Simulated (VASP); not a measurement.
## Pd: single point with PBE

The system is Pd.

```xyz
1
Lattice="0.0000 1.9743 1.9743 1.9743 0.0000 1.9743 1.9743 1.9743 0.0000" Properties=species:S:1:pos:R:3 pbc="T T T"
Pd    0.0000    0.0000    0.0000
```

| Property | Result |
| --- | --- |
| Program | VASP 6.6.1 |
| Task | single point |
| Functional | PBE |
| Potentials or basis | VASP PAW PBE potentials, release 64 (Pd) |
| Cutoff | 500 eV |
| k mesh | 8 × 8 × 8 |
| Occupations | gaussian, width 0.05 eV |
| Spin | no spin polarisation |
| Dipole correction | no |
| Further INCAR settings | ALGO = Normal; EDIFF = 1e-06; NBANDS = 11 |

```json
{"Pressure": "-0.3 GPa", "Band gap on the k mesh": "zero (bands 5 and 6 overlap by 1.49 eV)"}
```

Levels at points of the mesh, in eV from the Fermi level:
| k point | band 3 | band 4 | band 5 | band 6 | band 7 | band 8 |
| --- | --- | --- | --- | --- | --- | --- |
| (0.00, 0.00, 0.00) | -2.70 | -2.70 | -1.20 | -1.20 | 17.08 | 21.61 |
| (0.50, 0.00, 0.00) | -2.75 | -0.07 | -0.07 | 1.02 | 6.93 | 16.42 |
| (0.50, 0.50, 0.00) | -0.11 | 0.22 | 0.22 | 3.27 | 10.27 | 12.89 |

Run time: 4.5 s on 1 thread of Intel Xeon 8481C (shared host), peak memory 0.12 GiB.
